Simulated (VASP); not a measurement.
# MgSi64 (a cell with a defect) in VASP: single point with PBEsol

Aim: the single point of MgSi64 (a cell with a defect) with PBEsol.

Program: VASP 6.6.1. These are calculated values, not measurements. Logs are shortened: lines on timing, memory, paths and dates and some standing lists are left out, and cuts for length are marked.

### 1 The cell of the first run

The cell holds a defect, 65 atoms: a = 10.866 Å, b = 10.866 Å, c = 10.866 Å, α = 90.00°, β = 90.00°, γ = 90.00°.

### 2 Single point, PBEsol

INCAR reads:

```
SYSTEM = MgSi64
PREC = Accurate
ENCUT = 520
EDIFF = 1E-6
ISMEAR = -1
SIGMA = 0.05
LREAL = Auto
LASPH = .True.
NELM = 120
ALGO = Normal
ISIF = 2
LWAVE = .False.
LCHARG = .False.
GGA = PS
NBANDS = 167
NELECT = 256.0
GGA_COMPAT = .False.
```

KPOINTS reads:

```
regular mesh
0
Gamma
  1 1 1
  0 0 0
```

POSCAR reads:

```
MgSi64
1.0
   10.8655790000      0.0000000000      0.0000000000
    0.0000000000     10.8655790000      0.0000000000
    0.0000000000      0.0000000000     10.8655790000
Si Mg
64 1
Direct
    0.9999640000      0.9992120000      0.9994590000
    0.9988890000      0.9981890000      0.4991790000
    0.9987550000      0.4986850000      0.9986170000
    0.9993560000      0.5010640000      0.5014470000
    0.4991770000      0.9980500000      0.9983290000
    0.5016280000      0.9986440000      0.5010730000
    0.5017680000      0.5009210000      0.9991880000
    0.5076450000      0.5065530000      0.5070990000
    0.1239430000      0.1240200000      0.1248280000
    0.1185380000      0.1190990000      0.6317050000
    0.1184530000      0.6310020000      0.1195280000
    0.1242330000      0.6253240000      0.6261460000
    0.6309970000      0.1187140000      0.1189290000
    0.6254430000      0.1239730000      0.6259030000
    0.6253620000      0.6255470000      0.1247850000
    0.6304410000      0.6308670000      0.6313500000
    0.2489780000      0.2480530000      0.9999100000
    0.2428880000      0.2420300000      0.5078030000
    0.2510860000      0.7508980000      0.9990070000
    0.2487210000      0.7501300000      0.5017470000
    0.7517960000      0.2507000000      0.9987210000
    0.7509330000      0.2480420000      0.5014460000
    0.7506470000      0.7497300000      0.0001590000
    0.7515660000      0.7509960000      0.4995270000
    0.3751460000      0.3751500000      0.1208370000
    0.3750250000      0.3747720000      0.6295080000
    0.3750120000      0.8749560000      0.1250240000
    0.3749580000      0.8748530000      0.6248490000
    0.8752200000      0.3748410000      0.1251130000
    0.8750910000      0.3747140000      0.6249290000
    0.8752560000      0.8748780000      0.1245530000
    0.8751230000      0.8747910000      0.6255480000
    0.2486060000      0.9987300000      0.2487920000
    0.2509130000      0.9981950000      0.7515490000
    0.2426170000      0.5070270000      0.2427820000
    0.2485120000      0.5008470000      0.7510970000
    0.7515030000      0.9982330000      0.2509530000
    0.7500670000      0.9989520000      0.7503660000
    0.7506390000      0.5007500000      0.2485570000
    0.7515350000      0.4987240000      0.7512900000
    0.3748360000      0.1200670000      0.3752010000
    0.3749030000      0.1246030000      0.8751890000
    0.3750910000      0.6286560000      0.3752450000
    0.3748220000      0.6242700000      0.8753660000
    0.8750970000      0.1244290000      0.3752300000
    0.8746700000      0.1236210000      0.8751760000
    0.8745600000      0.6243270000      0.3753010000
    0.8750080000      0.6248810000      0.8752020000
    0.9989430000      0.2485550000      0.2491700000
    0.9979270000      0.2509810000      0.7523190000
    0.9980940000      0.7513080000      0.2518120000
    0.9994540000      0.7501350000      0.7507310000
    0.5070180000      0.2422240000      0.2427780000
    0.5011080000      0.2483780000      0.7510950000
    0.5009980000      0.7507920000      0.2489980000
    0.4984840000      0.7514130000      0.7520440000
    0.1209190000      0.3745270000      0.3754240000
    0.1253870000      0.3743250000      0.8755910000
    0.1253670000      0.8745180000      0.3753350000
    0.1248630000      0.8743460000      0.8751700000
    0.6294890000      0.3741690000      0.3748480000
    0.6253150000      0.3744910000      0.8749420000
    0.6254390000      0.8743850000      0.3750500000
    0.6258100000      0.8741620000      0.8753570000
    0.3748500000      0.3743580000      0.3751790000
```

Potentials or basis: VASP PAW PBE potentials, release 64 (Si, Mg).

Command:

```
$ cat potpaw_PBE.64/Si/POTCAR potpaw_PBE.64/Mg/POTCAR > POTCAR
$ mpirun -np 1 vasp_gam > vasp.out
```

OUTCAR:

```text
SYSTEM = MgSi64
   PREC = Accurate
   ENCUT = 520
   EDIFF = 1E-6
   ISMEAR = -1
   LREAL = Auto
   LASPH = .True.
   NELM = 120
   ISIF = 2
   GGA = PS
   NELECT = 256.0

 ion  position               nearest neighbor table
   1  1.000  0.999  0.999-  46 2.35  60 2.35  31 2.35   9 2.35
   2  0.999  0.998  0.499-  10 2.34  32 2.34  45 2.35  59 2.35
   3  0.999  0.499  0.999-  11 2.34  48 2.34  29 2.35  58 2.35
   4  0.999  0.501  0.501-  12 2.35  30 2.35  57 2.35  47 2.35
   5  0.499  0.998  0.998-  13 2.34  64 2.34  27 2.35  42 2.35
   6  0.502  0.999  0.501-  14 2.35  63 2.35  41 2.35  28 2.35
   7  0.502  0.501  0.999-  15 2.35  25 2.35  44 2.35  62 2.35
   8  0.508  0.507  0.507-  16 2.33  61 2.43  43 2.43  26 2.43  65 2.49
   9  0.124  0.124  0.125-  49 2.35  33 2.35  17 2.35   1 2.35
  10  0.119  0.119  0.632-  18 2.33  50 2.34   2 2.34  34 2.34
  11  0.118  0.631  0.120-  35 2.33   3 2.34  51 2.34  19 2.34
  12  0.124  0.625  0.626-  20 2.34  36 2.34   4 2.35  52 2.35
  13  0.631  0.119  0.119-  53 2.33  21 2.34  37 2.34   5 2.34
  14  0.625  0.124  0.626-  54 2.35   6 2.35  22 2.35  38 2.35
  15  0.625  0.626  0.125-  55 2.35   7 2.35  39 2.35  23 2.35
  16  0.630  0.631  0.631-   8 2.33  24 2.34  56 2.34  40 2.34
  17  0.249  0.248  1.000-   9 2.35  42 2.35  58 2.35  25 2.35
[... 32 lines left out ...]
  50  0.998  0.251  0.752-  10 2.34  46 2.34  30 2.35  58 2.35
  51  0.998  0.751  0.252-  11 2.34  31 2.34  47 2.35  59 2.35
  52  0.999  0.750  0.751-  60 2.35  32 2.35  48 2.35  12 2.35
  53  0.507  0.242  0.243-  13 2.33  61 2.43  25 2.43  41 2.43  65 2.49
  54  0.501  0.248  0.751-  14 2.35  42 2.35  26 2.35  62 2.35
  55  0.501  0.751  0.249-  15 2.35  63 2.35  27 2.35  43 2.35
  56  0.498  0.751  0.752-  64 2.34  16 2.34  44 2.35  28 2.35
  57  0.121  0.375  0.375-   4 2.35  49 2.35  18 2.43  35 2.43  65 2.76
  58  0.125  0.374  0.876-   3 2.35  50 2.35  36 2.35  17 2.35
  59  0.125  0.875  0.375-   2 2.35  33 2.35  51 2.35  20 2.35
  60  0.125  0.874  0.875-  19 2.34  34 2.34   1 2.35  52 2.35
  61  0.629  0.374  0.375-  39 2.35  22 2.35  53 2.43   8 2.43  65 2.77
  62  0.625  0.374  0.875-  21 2.35  40 2.35  54 2.35   7 2.35
  63  0.625  0.874  0.375-  24 2.35  37 2.35  55 2.35   6 2.35
  64  0.626  0.874  0.875-  56 2.34   5 2.34  38 2.35  23 2.35
  65  0.375  0.374  0.375-  53 2.49   8 2.49  18 2.49  35 2.49  57 2.76  41 2.76  43 2.76  26 2.76
                            25 2.76  61 2.77

  LATTYP: Found a simple cubic cell.
 ALAT       =    10.8655790000

  Lattice vectors:

 A1 = (  10.8655790000,   0.0000000000,   0.0000000000)
 A2 = (   0.0000000000,  10.8655790000,   0.0000000000)
 A3 = (   0.0000000000,   0.0000000000,  10.8655790000)

Analysis of symmetry for initial positions (statically):
=====================================================================
 Subroutine PRICEL returns:
 Original cell was already a primitive cell.

 Routine SETGRP: Setting up the symmetry group for a
 simple cubic supercell.

 Subroutine GETGRP returns: Found  1 space group operations
 (whereof  1 operations were pure point group operations)
 out of a pool of 48 trial point group operations.

The static configuration has the point symmetry C_1 .

Analysis of symmetry for dynamics (positions and initial velocities):
=====================================================================
 Subroutine PRICEL returns:
 Original cell was already a primitive cell.

 Routine SETGRP: Setting up the symmetry group for a
 simple cubic supercell.

 Subroutine GETGRP returns: Found  1 space group operations
 (whereof  1 operations were pure point group operations)
 out of a pool of 48 trial point group operations.

The dynamic configuration has the point symmetry C_1 .

 Subroutine INISYM returns: Found  1 space group operations
 (whereof  1 operations are pure point group operations),
 and found     1 'primitive' translations

----------------------------------------------------------------------------------------

                                     Primitive cell

  volume of cell :    1282.7990

  direct lattice vectors                    reciprocal lattice vectors
[... 150 lines left out ...]
 Generating k-lattice:

  Cartesian coordinates                     Fractional coordinates (reciprocal lattice)
     0.092033752  0.000000000  0.000000000     1.000000000  0.000000000  0.000000000
     0.000000000  0.092033752  0.000000000     0.000000000  1.000000000  0.000000000
     0.000000000  0.000000000  0.092033752     0.000000000  0.000000000  1.000000000

  Length of vectors
     0.092033752  0.092033752  0.092033752

  Shift w.r.t. Gamma in fractional coordinates (k-lattice)
     0.000000000  0.000000000  0.000000000

 Subroutine IBZKPT returns following result:
 ===========================================

 Found      1 irreducible k-points:

 Following reciprocal coordinates:
            Coordinates               Weight
  0.000000  0.000000  0.000000      1.000000
   k-points           NKPTS =      1   k-points in BZ     NKDIM =      1   number of bands    NBANDS=    167
   number of dos      NEDOS =    301   number of ions     NIONS =     65
   total plane-waves  NPLWV = 592704
   dimension x,y,z NGX =    84 NGY =   84 NGZ =   84
   dimension x,y,z NGXF=   168 NGYF=  168 NGZF=  168
   ions per type =              64   1
   NGX,Y,Z   is equivalent  to a cutoff of  12.85, 12.85, 12.85 a.u.
   NGXF,Y,Z  is equivalent  to a cutoff of  25.70, 25.70, 25.70 a.u.
 SYSTEM =  MgSi64
   PREC   = accura    normal or accurate (medium, high low for compatibility)
   ISTART =      0    job   : 0-new  1-cont  2-samecut
   ICHARG =      2    charge: 1-file 2-atom 10-const
   ISPIN  =      1    spin polarized calculation?
   LNONCOLLINEAR =      F non collinear calculations
   LSORBIT =      F    spin-orbit coupling
   LASPH  =      T    aspherical Exc in radial PAW
   ENCUT  =  520.0 eV  38.22 Ry    6.18 a.u.  20.20 20.20 20.20*2*pi/ulx,y,z
   NELM   =    120;   NELMIN=  2; NELMDL= -5     # of ELM steps
   EDIFF  = 0.1E-05   stopping-criterion for ELM
   LREAL  =      T    real-space projection
   EDIFFG = 0.1E-04   stopping-criterion for IOM
   NSW    =      0    number of steps for IOM
   IBRION =     -1    ionic relax: 0-MD 1-quasi-New 2-CG
   NFREE  =      0    steps in history (QN), initial steepest desc. (CG)
   ISIF   =      2    stress and relaxation
   ISYM   =      2    0-nonsym 1-usesym 2-fastsym
   POTIM  = 0.5000    time-step for ionic-motion
   TEBEG  =    0.0;   TEEND  =   0.0 temperature during run
   PSTRESS=    0.0 pullay stress
   NELECT =     256.0000    total number of electrons
   NUPDOWN=      -1.0000    fix difference up-down
   EMIN   =  10.00;   EMAX   =-10.00  energy-range for DOS
   EFERMI =   0.00;   METHOD = LEGACY
   ISMEAR =    -1;   SIGMA  =   0.05  broadening in eV -4-tet -1-fermi 0-gaus
   EFERMI_NEDOS =   21; number of points for ismear=-14 and -15
   IALGO  =     38    algorithm
   IMIX   =      4    mixing-type and parameters
     AMIX     =   0.40;   BMIX     =  1.00
     AMIX_MAG =   1.60;   BMIX_MAG =  1.00
  volume/ion in A,a.u.               =      19.74       133.18
  Fermi-wavevector in a.u.,A,eV,Ry     =   0.956684  1.807871 12.452660  0.915245
  Thomas-Fermi vector in A             =   2.085634
   LORBIT       =      0    0 simple, 1 ext, 2 COOP (PROOUT), +10 PAW based schemes
   GGA     = PS    functional components
   LHFCALC =     F    Hartree Fock is set to
   AEXX    =    0.0000 exact exchange contribution
   IVDW    =     0    specifies the selected vdW correction
   LEPSILON=     F    determine dielectric tensor
   LRPA    =     F    only Hartree local field effects (RPA)
 non-spin polarized calculation
  energy-cutoff  :      520.00
  volume of cell :     1282.80
 maximum number of plane-waves:     17253
 NGX is ok and might be reduce to    84

 number of electron     255.9999981 magnetization

 Free energy of the ion-electron system (eV)
  ---------------------------------------------------
  ext. energy  EPLUGINS =         0.00000000
  ---------------------------------------------------
  free energy    TOTEN  =      -373.23131065 eV

  energy without entropy =     -373.17250345  energy(sigma->0) =     -373.20190705

 E-fermi :   6.0977     XC(G=0):  -9.5486

 val. band max:        5.9076170750   @ k =   0.0000   0.0000   0.0000
 cond. band min:       6.2374088360   @ k =   0.0000   0.0000   0.0000
 fundamental gap:      0.3297917610
 Fermi energy:         6.0977218903

 k-point     1 :       0.0000    0.0000    0.0000
  band No.  band energies     occupation
      1      -6.1325      2.00000
      2      -5.1773      2.00000
      3      -5.0288      2.00000
      4      -5.0282      2.00000
      5      -5.0271      2.00000
      6      -4.9688      2.00000
[... 132 lines left out ...]
    139       6.9083      0.00000
    140       6.9085      0.00000
 [bands above 140 left out]

------------------------ aborting loop because EDIFF is reached ----------------------------------------

  FORCE on cell =-STRESS in cart. coord.  units (eV):
  Direction    XX          YY          ZZ          XY          YZ          ZX
  --------------------------------------------------------------------------------------
  -------------------------------------------------------------------------------------
  Total       -4.0462209     -4.0580392     -4.0505930     -0.0032476      0.0388484     -0.0359841
  in kB       -5.0536080     -5.0683687     -5.0590686     -0.0040561      0.0485205     -0.0449430
  external PRESSURE =      -5.0603485 kB  Pullay stress =       0.0000000 kB

 VOLUME and BASIS-vectors are now :
 -----------------------------------------------------------------------------
  energy-cutoff  :      520.00
  volume of cell :     1282.80
      direct lattice vectors                 reciprocal lattice vectors
    10.865579000  0.000000000  0.000000000     0.092033752  0.000000000  0.000000000
     0.000000000 10.865579000  0.000000000     0.000000000  0.092033752  0.000000000
     0.000000000  0.000000000 10.865579000     0.000000000  0.000000000  0.092033752

 POSITION                                       TOTAL-FORCE (eV/Angst)
 -----------------------------------------------------------------------------------
     10.86519     10.85702     10.85970         0.000625     -0.006233      0.017729
     10.85351     10.84590      5.42387        -0.014561     -0.008181      0.001818
     10.85205      5.41850     10.85055        -0.004639     -0.007251     -0.010791
     10.85858      5.44435      5.44851        -0.011614     -0.020802     -0.015130
      5.42385     10.84439     10.84742         0.009162     -0.009476     -0.008974
      5.45048     10.85085      5.44445        -0.012236     -0.010082      0.002644
[... 57 lines left out ...]
      6.79979      9.49828      9.51126        -0.013000      0.005664     -0.001791
      4.07296      4.06762      4.07654        -0.002587      0.008948     -0.003735
 -----------------------------------------------------------------------------------
    total drift:                               -0.016877      0.010283      0.014411

  FREE ENERGIE OF THE ION-ELECTRON SYSTEM (eV)
  ---------------------------------------------------
  free  energy   TOTEN  =      -373.2313106549 eV

  energy  without entropy=     -373.1725034461  energy(sigma->0) =     -373.20190705
```

Wall time 7.6 min (1 thread of Intel Xeon 8481C, shared host); peak memory 1 GiB.

What came out:

```
Free energy   : -373.2313 eV
Largest force : 0.038 eV/Å
```

Forces in eV/Å, atoms in the order of the input:
```
Si   0.001 -0.006  0.018
Si  -0.015 -0.008  0.002
Si  -0.005 -0.007 -0.011
Si  -0.012 -0.021 -0.015
Si   0.009 -0.009 -0.009
Si  -0.012 -0.010  0.003
Si  -0.015 -0.009 -0.021
Si  -0.005  0.003  0.005
Si   0.015  0.008 -0.004
Si  -0.002 -0.017  0.005
Si   0.010 -0.001  0.005
Si  -0.016  0.004 -0.001
Si  -0.009 -0.004  0.006
Si  -0.007  0.003 -0.011
Si   0.002 -0.011 -0.004
Si   0.007  0.000  0.010
Si   0.002  0.019 -0.017
Si   0.002  0.021 -0.008
Si  -0.005  0.013 -0.012
Si   0.029  0.013 -0.021
Si   0.002 -0.012 -0.016
Si   0.015  0.014  0.006
Si   0.002 -0.003 -0.001
Si   0.000  0.006 -0.012
Si  -0.003 -0.026 -0.002
Si   0.007 -0.003 -0.014
Si   0.004 -0.011  0.012
Si   0.008  0.002  0.002
Si  -0.004 -0.002  0.006
Si  -0.008  0.005 -0.013
Si  -0.003 -0.006  0.017
Si   0.006 -0.002 -0.007
Si  -0.001 -0.006  0.005
Si   0.001 -0.008  0.007
Si   0.008 -0.008  0.017
Si   0.018 -0.022  0.009
Si   0.020 -0.015  0.000
Si   0.004  0.010  0.000
Si   0.011  0.004  0.025
Si  -0.005  0.000  0.017
Si   0.008  0.003 -0.001
Si   0.002  0.005 -0.002
Si  -0.013  0.013 -0.005
Si   0.007  0.000 -0.001
Si  -0.009  0.013 -0.005
Si   0.003  0.022  0.000
Si   0.012 -0.018  0.002
Si  -0.006  0.002 -0.009
Si  -0.004  0.009  0.011
Si   0.000 -0.010  0.000
Si  -0.017  0.023 -0.015
Si   0.003 -0.007  0.000
Si  -0.009  0.014  0.009
Si  -0.005  0.015  0.014
Si  -0.007  0.001  0.017
Si  -0.004 -0.004 -0.001
Si   0.006 -0.004 -0.011
Si   0.005  0.001 -0.002
Si   0.005 -0.013  0.006
Si   0.011  0.008 -0.002
Si  -0.003 -0.005  0.014
Si  -0.008  0.008  0.006
Si  -0.019  0.009  0.002
Si  -0.013  0.006 -0.002
Mg  -0.003  0.009 -0.004
```

Levels at points of the mesh, in eV from the Fermi level:
| k point | band 126 | band 127 | band 128 | band 129 | band 130 | band 131 |
| --- | --- | --- | --- | --- | --- | --- |
| (0.00, 0.00, 0.00) | -0.19 | -0.19 | -0.19 | 0.14 | 0.31 | 0.31 |

Caveat: the k points lie up to 0.58 Å⁻¹ apart; the cell carries a net charge on a neutralising background, which shifts energy and pressure; the cell is charged against a uniform background, so pressure and absolute levels hang on convention; the PAW data sets were made with another functional, which shifts forces and pressure a little.
